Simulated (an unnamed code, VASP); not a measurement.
# One calculation of HfN, two programs

```
CELL_PARAMETERS angstrom
0.00000 2.27390 2.27390
2.27390 0.00000 2.27390
2.27390 2.27390 0.00000
ATOMIC_POSITIONS crystal
Hf 0.00000 0.00000 0.00000
N 0.50000 0.50000 0.50000
```

Alike in both runs: functional PBE; k mesh 16 × 16 × 16; occupations gaussian, width 0.1 eV; no spin polarisation.

The unnamed code relaxed the structure, and its values are those at the end. VASP's run is a single point on that final structure, the one shown.

|  | VASP | unnamed code |
| --- | --- | --- |
| version | VASP 6.6.1 | unnamed code |
| potentials or method | VASP PAW PBE potentials, release 64 (Hf_pv, N) | scalar-relativistic, plane waves, PAW |
| plane-wave cutoff (eV) | 600 | 420 |
| valence electrons in the cell | 15 | 31 |

VASP gave:

| Item | Value |
| --- | --- |
| gap on the k mesh at the Fermi level (eV) | none |
| pressure (GPa) | -2.5 |

Q: What did the unnamed code give for the same quantities?

A: gap on the k mesh at the Fermi level (eV): none; pressure (GPa): 0.0.

A gap of «none» marks a metal or a gap that the smearing closes. VASP's potentials hold 15 valence electrons a cell and the unnamed code's 31, so a difference there can come from the potentials and not from the codes.

Spin-orbit coupling is off throughout.

Run times:

|  | unnamed code | VASP |
| --- | --- | --- |
| wall time | 41 s | not given |
| run on | 1 thread | 1 core |
| processor | Arm Neoverse V1 | Intel Xeon 8259CL |
| launch command | `dft run input.yaml --threads 1 --pin off --max-ram 3072MiB --backend cpu --events-out ev --progress --plain --runs-dir out` | `mpirun -np 1 vasp_std > vasp.out` |

Each run was timed once on a shared host, so it is rough. The unnamed code's time covers its whole relaxation, of 7 steps. The unnamed code was a development build.
